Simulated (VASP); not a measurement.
Crystal: SbSe2.

```xyz
3
Lattice="0.0000 3.3296 3.3296 3.3296 0.0000 3.3296 3.3296 3.3296 0.0000" Properties=species:S:1:pos:R:3 pbc="T T T"
Sb    0.0000    0.0000    0.0000
Se    1.6648    1.6648    1.6648
Se    4.9945    4.9945    4.9945
```

The cell was generated, and may not be a known phase.

```yaml
Program: VASP 6.6.1
Task: relaxation of cell and atoms
Functional: PBE
Potentials_or_basis: VASP PAW PBE potentials, release 64 (Sb, Se)
Cutoff: 500 eV
k_mesh: 4 × 4 × 4
Occupations: gaussian, width 0.1 eV
Spin: no spin polarisation
```

At the start: pressure 7.3 GPa; volume 24.61 Å³/atom.

**Question.** How do energy, volume and symmetry change on relaxing?

**Answer.** Over 3 steps the energy falls by 57.5 meV/atom and the volume is 27.38 Å³/atom (+11.3 %); space group Fm-3m (No. 225, to 0.1 Å) before and after.

Step by step:
```csv
step,energy change (eV),largest force (eV/Å),pressure (GPa),volume (Å³)
1,0.0000,0.0000,7.25,73.83
2,-0.1385,0.0000,-2.47,86.39
3,-0.1724,0.0000,0.01,82.14
```

Final structure:
```yaml
crystal:
  lattice:
    - [0.00000, 3.45022, 3.45022]
    - [3.45022, 0.00000, 3.45022]
    - [3.45022, 3.45022, 0.00000]
  atoms:
    - { symbol: Sb, position: [0.00000, 0.00000, 0.00000] }
    - { symbol: Se, position: [0.25000, 0.25000, 0.25000] }
    - { symbol: Se, position: [0.75000, 0.75000, 0.75000] }
```

Caveat: the k points lie up to 0.39 Å⁻¹ apart in the final cell, too coarse for converged energies and pressures of a metal; an odd number of electrons without spin polarisation forces a metal; a magnetic or distorted state may lie lower.

The PBE cell relaxation behind this (3 atoms in its input) took 60 s (wall time) on one MPI rank of Intel Xeon 8481C. Command: `mpirun -np 1 vasp_std > vasp.out`. The host was shared with other jobs.
